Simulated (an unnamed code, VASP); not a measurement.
## CaF2 in VASP and in the unnamed code

```
Ca F
1.0
     0.00000    3.15300    2.04945
     3.15300    0.00000    2.04945
     3.15300    3.15300    0.00000
Ca F
1 2
Cartesian
  0.0000 0.0000 0.0000
  1.5765 1.5765 1.0247
  4.7295 4.7295 3.0742
```

Alike in both runs: task single point; functional PBE; k mesh 10 × 10 × 10; occupations gaussian, width 0.05 eV; no spin polarisation.

```csv
,VASP,unnamed code
version,VASP 6.6.1,unnamed code
potentials or method,"VASP PAW PBE potentials, release 64 (Ca_sv, F), cutoff 600 eV","scalar-relativistic, plane waves, PAW"
valence electrons in the cell,24,24
```

```csv
,VASP,unnamed code,unnamed code less VASP
gap on the k mesh at the Fermi level (eV),2.20,2.22,+0.021
least direct gap on the mesh (eV),2.24,2.27,+0.023
pressure (GPa),9.0,9.0,+0.04
"traceless stress, the component that is largest in VASP (GPa)",51.50,51.63,+0.134
```

Cost of the runs:

- unnamed code: 8.2 s of wall time on 1 thread of an Intel Xeon at 2.5 GHz (Skylake/Cascade Lake), started by `dft run input.yaml --threads 1 --pin off --max-ram 2560MiB --backend cpu --events-out ev --progress --plain --runs-dir out`.

Each run was timed once on a shared host, so it is rough. A time includes anything else that the run computed. The unnamed code was a development build. These times show the scale of the cost.
